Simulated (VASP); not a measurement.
GaBSb2:

```
B Ga Sb
1.0
     2.01052    1.16078    6.66085
    -2.01052    1.16078    6.66085
     0.00000   -2.32155    6.66085
B Ga Sb
1 1 2
Direct
  0.99903 0.99903 0.99903
  0.49892 0.49892 0.49892
  0.36736 0.36736 0.36736
  0.88469 0.88469 0.88469
```

Base run:

```yaml
Program: VASP 6.6.1
Functional: PBE
Potentials_or_basis: VASP PAW PBE potentials, release 64 (B, Ga_d, Sb)
Cutoff: 500 eV
k_mesh: 6 × 6 × 6
Occupations: fermi-dirac, width 0.02 eV
Spin: no spin polarisation
```

Its results: band gap on the k mesh zero (bands 13 and 14 overlap by 0.14 eV); pressure 1.9 GPa; largest force 0.193 eV/Å.

Question: The run is repeated on the same cell with these changes: functional from PBE to PBEsol. What comes out?

Answer: Band gap on the k mesh zero (bands 13 and 14 overlap by 0.14 eV); pressure -0.8 GPa; largest force 0.139 eV/Å.

PBEsol binds more tightly than PBE, so the same cell stands under less pressure.

Caveats: semilocal functionals underestimate gaps, and a narrow one can read as zero; spin-orbit coupling is left out, which moves the levels of the heavy elements; the PAW data sets were made with another functional, which shifts forces and pressure a little (at least some runs).

Wall time of the runs with 4 atoms in the input: PBE single point, 3.1 min; PBEsol single point, 3.7 min. They ran on one MPI rank of Intel Xeon (Emerald Rapids). Launch command: `mpirun -np 1 vasp_std > vasp.out`. Each time covers all that its run computed. The hosts were shared, so the times are rough.
